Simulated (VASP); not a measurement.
# AlCu3 (Pm-3m) in VASP: notebook

Runs on AlCu3. Level: PBEsol. Tasks: relaxation of cell and atoms.

Everything below comes from runs of VASP 6.6.1. Logs are shortened: lines on timing, memory, paths and dates and some standing lists are left out, and cuts for length are marked.

## (1) The cell of the first run

The structure is cubic, space group Pm-3m (No. 221). The conventional cell has a = 3.640 Å, b = 3.640 Å, c = 3.640 Å, α = 90.00°, β = 90.00°, γ = 90.00°. Within 3.4 Å of Al (site symmetry m-3m) lie 12 Cu at 2.57 Å. Cu (site symmetry 4/mmm) has 4 Al at 2.57 Å and 8 Cu at 2.57 Å within 3.4 Å.

## (2) Relaxation of cell and atoms, PBEsol, target pressure 20 GPa, at which the enthalpy is minimised

Input file INCAR:

```
SYSTEM = AlCu3
ALGO     = Normal         ! electronic algorithm
EDIFF    = 1E-7           ! SCF threshold, eV
EDIFFG   = -0.03          ! ionic threshold
ENCUT    = 600            ! plane-wave cutoff, eV
GGA      = PS             ! functional
GGA_COMPAT= .False.      
IBRION   = 2              ! ionic algorithm
ISIF     = 3              ! what is computed and relaxed
ISMEAR   = -1             ! smearing method
LASPH    = .True.         ! aspherical terms in the spheres
LCHARG   = .False.        ! write CHGCAR
LREAL    = .False.        ! projectors in reciprocal space
LWAVE    = .False.        ! write WAVECAR
NELM     = 120            ! most SCF steps
NELMIN   = 4            
NSW      = 80             ! ionic steps
PREC     = Accurate       ! precision mode
PSTRESS  = 200.0        
SIGMA    = 0.1            ! smearing width, eV
```

Input file KPOINTS:

```
k-points
0
Gamma
  5 5 5
  0 0 0
```

Input file POSCAR:

```
AlCu3
1.0
    3.6400000000      0.0000000000      0.0000000000
    0.0000000000      3.6400000000      0.0000000000
    0.0000000000      0.0000000000      3.6400000000
Al Cu
1 3
Direct
    0.0000000000      0.0000000000      0.0000000000
    0.0000000000      0.5000000000      0.5000000000
    0.5000000000      0.0000000000      0.5000000000
    0.5000000000      0.5000000000      0.0000000000
```

Potentials or basis: VASP PAW PBE potentials, release 64 (Al, Cu).

On the command line:

```console
cat potpaw_PBE.64/Al/POTCAR potpaw_PBE.64/Cu/POTCAR > POTCAR
mpirun -np 1 vasp_std > vasp.out
```

OUTCAR:

```text
SYSTEM = AlCu3
   EDIFF = 1E-7
   EDIFFG = -0.03
   ENCUT = 600
   GGA = PS
   IBRION = 2
   ISIF = 3
   ISMEAR = -1
   LASPH = .True.
   LREAL = .False.
   NELM = 120
   NELMIN = 4
   NSW = 80
   PREC = Accurate
   PSTRESS = 200.0

 ion  position               nearest neighbor table
   1  0.000  0.000  0.000-   2 2.57   3 2.57   4 2.57   2 2.57   3 2.57   2 2.57   4 2.57   2 2.57
                             3 2.57   4 2.57   3 2.57   4 2.57
   2  0.000  0.500  0.500-   1 2.57   3 2.57   4 2.57   1 2.57   4 2.57   1 2.57   3 2.57   1 2.57
                             3 2.57   4 2.57   4 2.57   3 2.57
   3  0.500  0.000  0.500-   1 2.57   2 2.57   4 2.57   1 2.57   4 2.57   2 2.57   4 2.57   4 2.57
                             1 2.57   2 2.57   1 2.57   2 2.57
   4  0.500  0.500  0.000-   1 2.57   2 2.57   3 2.57   2 2.57   3 2.57   1 2.57   3 2.57   3 2.57
                             1 2.57   2 2.57   2 2.57   1 2.57

  LATTYP: Found a simple cubic cell.
 ALAT       =     3.6400000000

  Lattice vectors:

 A1 = (   3.6400000000,   0.0000000000,   0.0000000000)
 A2 = (   0.0000000000,   3.6400000000,   0.0000000000)
 A3 = (   0.0000000000,   0.0000000000,   3.6400000000)

Analysis of symmetry for initial positions (statically):
=====================================================================
 Subroutine PRICEL returns:
 Original cell was already a primitive cell.

 Routine SETGRP: Setting up the symmetry group for a
 simple cubic supercell.

 Subroutine GETGRP returns: Found 48 space group operations
 (whereof 48 operations were pure point group operations)
 out of a pool of 48 trial point group operations.

The static configuration has the point symmetry O_h .

Analysis of symmetry for dynamics (positions and initial velocities):
=====================================================================
 Subroutine PRICEL returns:
 Original cell was already a primitive cell.

 Routine SETGRP: Setting up the symmetry group for a
 simple cubic supercell.

 Subroutine GETGRP returns: Found 48 space group operations
 (whereof 48 operations were pure point group operations)
 out of a pool of 48 trial point group operations.

The dynamic configuration has the point symmetry O_h .

 Subroutine INISYM returns: Found 48 space group operations
 (whereof 48 operations are pure point group operations),
 and found     1 'primitive' translations

----------------------------------------------------------------------------------------

                                     Primitive cell

  volume of cell :      48.2285

  direct lattice vectors                    reciprocal lattice vectors
     3.640000000  0.000000000  0.000000000     0.274725275  0.000000000  0.000000000
     0.000000000  3.640000000  0.000000000     0.000000000  0.274725275  0.000000000
     0.000000000  0.000000000  3.640000000     0.000000000  0.000000000  0.274725275

  length of vectors
     3.640000000  3.640000000  3.640000000     0.274725275  0.274725275  0.274725275

  position of ions in fractional coordinates (direct lattice)
     0.000000000  0.000000000  0.000000000
     0.000000000  0.500000000  0.500000000
     0.500000000  0.000000000  0.500000000
     0.500000000  0.500000000  0.000000000

  ion indices of the primitive-cell ions
   primitive index   ion index
                 1           1
                 2           2
                 3           3
                 4           4

----------------------------------------------------------------------------------------

 KPOINTS: k-points

Automatic generation of k-mesh.
 Grid dimensions read from file:
 generate k-points for:    5    5    5

 Generating k-lattice:

  Cartesian coordinates                     Fractional coordinates (reciprocal lattice)
     0.054945055  0.000000000  0.000000000     0.200000000  0.000000000  0.000000000
     0.000000000  0.054945055  0.000000000     0.000000000  0.200000000  0.000000000
     0.000000000  0.000000000  0.054945055     0.000000000  0.000000000  0.200000000

  Length of vectors
     0.054945055  0.054945055  0.054945055

  Shift w.r.t. Gamma in fractional coordinates (k-lattice)
     0.000000000  0.000000000  0.000000000

 Subroutine IBZKPT returns following result:
 ===========================================

 Found     10 irreducible k-points:

 Following reciprocal coordinates:
            Coordinates               Weight
  0.000000  0.000000  0.000000      1.000000
  0.200000  0.000000  0.000000      6.000000
  0.400000  0.000000  0.000000      6.000000
  0.200000  0.200000  0.000000     12.000000
  0.400000  0.200000  0.000000     24.000000
  0.400000  0.400000  0.000000     12.000000
  0.200000  0.200000  0.200000      8.000000
  0.400000  0.200000  0.200000     24.000000
  0.400000  0.400000  0.200000     24.000000
  0.400000  0.400000  0.400000      8.000000
   k-points           NKPTS =     10   k-points in BZ     NKDIM =     10   number of bands    NBANDS=     22
   number of dos      NEDOS =    301   number of ions     NIONS =      4
   total plane-waves  NPLWV =  27000
   dimension x,y,z NGX =    30 NGY =   30 NGZ =   30
   dimension x,y,z NGXF=    60 NGYF=   60 NGZF=   60
   ions per type =               1   3
   NGX,Y,Z   is equivalent  to a cutoff of  13.70, 13.70, 13.70 a.u.
   NGXF,Y,Z  is equivalent  to a cutoff of  27.40, 27.40, 27.40 a.u.
 SYSTEM =  AlCu3
   PREC   = accura    normal or accurate (medium, high low for compatibility)
   ISTART =      0    job   : 0-new  1-cont  2-samecut
   ICHARG =      2    charge: 1-file 2-atom 10-const
   ISPIN  =      1    spin polarized calculation?
   LNONCOLLINEAR =      F non collinear calculations
   LSORBIT =      F    spin-orbit coupling
   LASPH  =      T    aspherical Exc in radial PAW
   ENCUT  =  600.0 eV  44.10 Ry    6.64 a.u.   7.27  7.27  7.27*2*pi/ulx,y,z
   NELM   =    120;   NELMIN=  4; NELMDL= -5     # of ELM steps
   EDIFF  = 0.1E-06   stopping-criterion for ELM
   LREAL  =      F    real-space projection
   EDIFFG = -.3E-01   stopping-criterion for IOM
   NSW    =     80    number of steps for IOM
   IBRION =      2    ionic relax: 0-MD 1-quasi-New 2-CG
   NFREE  =      1    steps in history (QN), initial steepest desc. (CG)
   ISIF   =      3    stress and relaxation
   ISYM   =      2    0-nonsym 1-usesym 2-fastsym
   POTIM  = 0.5000    time-step for ionic-motion
   TEBEG  =    0.0;   TEEND  =   0.0 temperature during run
   PSTRESS=  200.0 pullay stress
   NELECT =      36.0000    total number of electrons
   NUPDOWN=      -1.0000    fix difference up-down
   EMIN   =  10.00;   EMAX   =-10.00  energy-range for DOS
   EFERMI =   0.00;   METHOD = LEGACY
   ISMEAR =    -1;   SIGMA  =   0.10  broadening in eV -4-tet -1-fermi 0-gaus
   EFERMI_NEDOS =   21; number of points for ismear=-14 and -15
   IALGO  =     38    algorithm
   IMIX   =      4    mixing-type and parameters
     AMIX     =   0.40;   BMIX     =  1.00
     AMIX_MAG =   1.60;   BMIX_MAG =  1.00
  volume/ion in A,a.u.               =      12.06        81.37
  Fermi-wavevector in a.u.,A,eV,Ry     =   1.485050  2.806337 30.005910  2.205372
  Thomas-Fermi vector in A             =   2.598510
   LORBIT       =      0    0 simple, 1 ext, 2 COOP (PROOUT), +10 PAW based schemes
   GGA     = PS    functional components
   LHFCALC =     F    Hartree Fock is set to
   AEXX    =    0.0000 exact exchange contribution
   IVDW    =     0    specifies the selected vdW correction
   LEPSILON=     F    determine dielectric tensor
   LRPA    =     F    only Hartree local field effects (RPA)
 conjugate gradient relaxation of ions
 non-spin polarized calculation
  energy-cutoff  :      600.00
  volume of cell :       48.23
 maximum number of plane-waves:      1615
 NGX is ok and might be reduce to    30

--------------------------------------- Ionic step        1  -------------------------------------------

 number of electron      35.9999979 magnetization

 Free energy of the ion-electron system (eV)
  ---------------------------------------------------
  ext. energy  EPLUGINS =         0.00000000
  ---------------------------------------------------
  free energy    TOTEN  =       -17.76452752 eV

  energy without entropy =      -17.72677481  energy(sigma->0) =      -17.74565116

 E-fermi :   8.6994     XC(G=0): -12.4665

 val. band max:        8.3117894349   @ k =   0.4000   0.4000   0.0000
 cond. band min:       8.8281078934   @ k =   0.4000   0.2000   0.0000
 fundamental gap:      0.5163184585
 Fermi energy:         8.6993701201

 k-point     1 :       0.0000    0.0000    0.0000
  band No.  band energies     occupation
      1      -2.1295      2.00000
      2       3.1485      2.00000
      3       3.7108      2.00000
      4       3.7108      2.00000
      5       3.9818      2.00000
      6       3.9818      2.00000
[... 14 lines left out ...]
     21      12.9169      0.00000
     22      13.6169      0.00000
[... 334 lines left out ...]
  FREE ENERGIE OF THE ION-ELECTRON SYSTEM (eV)
  ---------------------------------------------------
  free  energy   TOTEN  =       -17.5095980281 eV

  energy  without entropy=      -17.4727561458  energy(sigma->0) =      -17.49117709

  enthalpy is  TOTEN    =       -12.0838462880 eV   P V=        5.4257517401

--------------------------------------- Ionic step        4  -------------------------------------------

 number of electron      36.0000016 magnetization

 Free energy of the ion-electron system (eV)
  ---------------------------------------------------
  ext. energy  EPLUGINS =         0.00000000
  ---------------------------------------------------
  free energy    TOTEN  =       -17.49668709 eV

  energy without entropy =      -17.45985106  energy(sigma->0) =      -17.47826907

 E-fermi :  10.1816     XC(G=0): -13.0445

 val. band max:        9.7788862593   @ k =   0.4000   0.4000   0.0000
 cond. band min:      10.3239776857   @ k =   0.4000   0.2000   0.0000
 fundamental gap:      0.5450914265
 Fermi energy:        10.1816168647

 k-point     1 :       0.0000    0.0000    0.0000
  band No.  band energies     occupation
      1      -1.5676      2.00000
      2       3.8638      2.00000
      3       4.5094      2.00000
      4       4.5094      2.00000
      5       4.8209      2.00000
      6       4.8209      2.00000
[... 14 lines left out ...]
     21      14.7496      0.00000
     22      15.8606      0.00000
[... 245 lines left out ...]
 POSITION                                       TOTAL-FORCE (eV/Angst)
 -----------------------------------------------------------------------------------
      0.00000      0.00000      0.00000         0.000000      0.000000      0.000000
      0.00000      1.75657      1.75657        -0.000000     -0.000000      0.000000
      1.75657     -0.00000      1.75657         0.000000     -0.000000      0.000000
      1.75657      1.75657     -0.00000         0.000000     -0.000000      0.000000
 -----------------------------------------------------------------------------------
    total drift:                                0.000000      0.000000     -0.000000

  FREE ENERGIE OF THE ION-ELECTRON SYSTEM (eV)
  ---------------------------------------------------
  free  energy   TOTEN  =       -17.4966870862 eV

  energy  without entropy=      -17.4598510572  energy(sigma->0) =      -17.47826907

  enthalpy is  TOTEN    =       -12.0841082056 eV   P V=        5.4125788806

 reached required accuracy - stopping structural energy minimisation
```

Wall time 41 s (1 thread of Intel Xeon 8481C, shared host); peak memory 0.18 GiB.

Results:

```
Free energy                                                : -17.4967 eV
Relaxed volume                                             : 10.84 Å³/atom
Relaxed cell                                               : a = 3.513 Å, b = 3.513 Å, c = 3.513 Å, α = 90.00°, β = 90.00°, γ = 90.00°
Space group after relaxing (to 0.1 Å)                      : Pm-3m (No. 221)
Energy change on relaxing (the run minimises the enthalpy) : +67.0 meV/atom
Ionic steps                                                : 4
Pressure after relaxing                                    : 19.9 GPa
Band gap on the k mesh                                     : zero (bands 18 and 19 overlap by 4.57 eV)
```

Step by step:
| step | energy change (eV) | largest force (eV/Å) | pressure (GPa) | volume (Å³) |
| --- | --- | --- | --- | --- |
| 1 | 0.0000 | 0.0000 | -0.32 | 48.23 |
| 2 | 1.4321 | 0.0000 | 58.08 | 38.32 |
| 3 | 0.2549 | 0.0000 | 19.33 | 43.47 |
| 4 | 0.2678 | 0.0000 | 19.91 | 43.36 |

Final structure:
```
Al Cu
1.0
     3.51314    0.00000    0.00000
     0.00000    3.51314    0.00000
     0.00000    0.00000    3.51314
Al Cu
1 3
Direct
  0.00000 0.00000 0.00000
  0.00000 0.50000 0.50000
  0.50000 0.00000 0.50000
  0.50000 0.50000 0.00000
```

Caveat: the cell is relaxed towards a set pressure, so the run minimises the enthalpy, not the energy; the PAW data sets were made with another functional, which shifts forces and pressure a little.

## (3) Relaxation of cell and atoms, PBEsol

Input file INCAR:

```
PREC = Accurate ; ENCUT = 600
EDIFF = 1E-7 ; ISMEAR = -1
SIGMA = 0.1 ; LREAL = F
LASPH = T ; NELM = 120
ALGO = Normal ; ISIF = 3
LWAVE = F ; LCHARG = F
GGA = PS ; IBRION = 2
NSW = 80 ; EDIFFG = -0.03
GGA_COMPAT = F ; NELMIN = 4
```

Input file KPOINTS:

```
Automatic mesh
0
Gamma
  5 5 5
```

POSCAR is that of step 2.

Potentials or basis: VASP PAW PBE potentials, release 64 (Al, Cu).

On the command line:

```console
cat potpaw_PBE.64/Al/POTCAR potpaw_PBE.64/Cu/POTCAR > POTCAR
mpirun -np 1 vasp_std > vasp.out
```

OUTCAR:

```text
PREC = Accurate
   ENCUT = 600
   EDIFF = 1E-7
   ISMEAR = -1
   LREAL = F
   LASPH = T
   NELM = 120
   ISIF = 3
   GGA = PS
   IBRION = 2
   NSW = 80
   EDIFFG = -0.03
   NELMIN = 4

 ion  position               nearest neighbor table
   1  0.000  0.000  0.000-   2 2.57   3 2.57   4 2.57   2 2.57   3 2.57   2 2.57   4 2.57   2 2.57
                             3 2.57   4 2.57   3 2.57   4 2.57
   2  0.000  0.500  0.500-   1 2.57   3 2.57   4 2.57   1 2.57   4 2.57   1 2.57   3 2.57   1 2.57
                             3 2.57   4 2.57   4 2.57   3 2.57
   3  0.500  0.000  0.500-   1 2.57   2 2.57   4 2.57   1 2.57   4 2.57   2 2.57   4 2.57   4 2.57
                             1 2.57   2 2.57   1 2.57   2 2.57
   4  0.500  0.500  0.000-   1 2.57   2 2.57   3 2.57   2 2.57   3 2.57   1 2.57   3 2.57   3 2.57
                             1 2.57   2 2.57   2 2.57   1 2.57

  LATTYP: Found a simple cubic cell.
 ALAT       =     3.6400000000

  Lattice vectors:

 A1 = (   3.6400000000,   0.0000000000,   0.0000000000)
 A2 = (   0.0000000000,   3.6400000000,   0.0000000000)
 A3 = (   0.0000000000,   0.0000000000,   3.6400000000)

[... 163 lines left out ...]

 E-fermi :   8.6994     XC(G=0): -12.4665

 val. band max:        8.3117894349   @ k =   0.4000   0.4000   0.0000
 cond. band min:       8.8281078934   @ k =   0.4000   0.2000   0.0000
 fundamental gap:      0.5163184585
 Fermi energy:         8.6993701201

 k-point     1 :       0.0000    0.0000    0.0000
  band No.  band energies     occupation
      1      -2.1295      2.00000
      2       3.1485      2.00000
      3       3.7108      2.00000
      4       3.7108      2.00000
      5       3.9818      2.00000
      6       3.9818      2.00000
[... 239 lines left out ...]
     21      10.6323      0.00000
     22      10.6323      0.00000

------------------------ aborting loop because EDIFF is reached ----------------------------------------

  FORCE on cell =-STRESS in cart. coord.  units (eV):
  Direction    XX          YY          ZZ          XY          YZ          ZX
  --------------------------------------------------------------------------------------
  -------------------------------------------------------------------------------------
  Total       -0.0972339     -0.0972339     -0.0972339     -0.0000000     -0.0000000      0.0000000
  in kB       -3.2301617     -3.2301617     -3.2301617     -0.0000000     -0.0000000      0.0000000
  external PRESSURE =      -3.2301617 kB  Pullay stress =       0.0000000 kB

 VOLUME and BASIS-vectors are now :
 -----------------------------------------------------------------------------
  energy-cutoff  :      600.00
  volume of cell :       48.23
      direct lattice vectors                 reciprocal lattice vectors
     3.640000000  0.000000000  0.000000000     0.274725275  0.000000000  0.000000000
     0.000000000  3.640000000  0.000000000     0.000000000  0.274725275  0.000000000
     0.000000000  0.000000000  3.640000000     0.000000000  0.000000000  0.274725275

 POSITION                                       TOTAL-FORCE (eV/Angst)
 -----------------------------------------------------------------------------------
      0.00000      0.00000      0.00000         0.000000      0.000000      0.000000
      0.00000      1.82000      1.82000         0.000000      0.000000      0.000000
      1.82000      0.00000      1.82000         0.000000      0.000000      0.000000
      1.82000      1.82000      0.00000         0.000000      0.000000      0.000000
 -----------------------------------------------------------------------------------
    total drift:                                0.000000      0.000000     -0.000000

  FREE ENERGIE OF THE ION-ELECTRON SYSTEM (eV)
  ---------------------------------------------------
  free  energy   TOTEN  =       -17.7645275179 eV

  energy  without entropy=      -17.7267748076  energy(sigma->0) =      -17.74565116

 reached required accuracy - stopping structural energy minimisation
```

Run time: 17 s. Hardware: 1 thread of Intel Xeon 8481C, shared host; peak memory 0.17 GiB.

Results:

- Free energy: -17.7645 eV
- Pressure after relaxing: -0.3 GPa
- Band gap on the k mesh: zero (bands 18 and 19 overlap by 4.20 eV)

Final structure:
```
Al Cu
1.0
     3.64000    0.00000    0.00000
     0.00000    3.64000    0.00000
     0.00000    0.00000    3.64000
Al Cu
1 3
Direct
  0.00000 0.00000 0.00000
  0.00000 0.50000 0.50000
  0.50000 0.00000 0.50000
  0.50000 0.50000 0.00000
```

Caveat: the relaxation stopped at its first step, so nothing moved; the PAW data sets were made with another functional, which shifts forces and pressure a little.

(Continued in part 2 of 2.)

The gap in the log of VASP goes by the Fermi energy; the results here count the filled bands.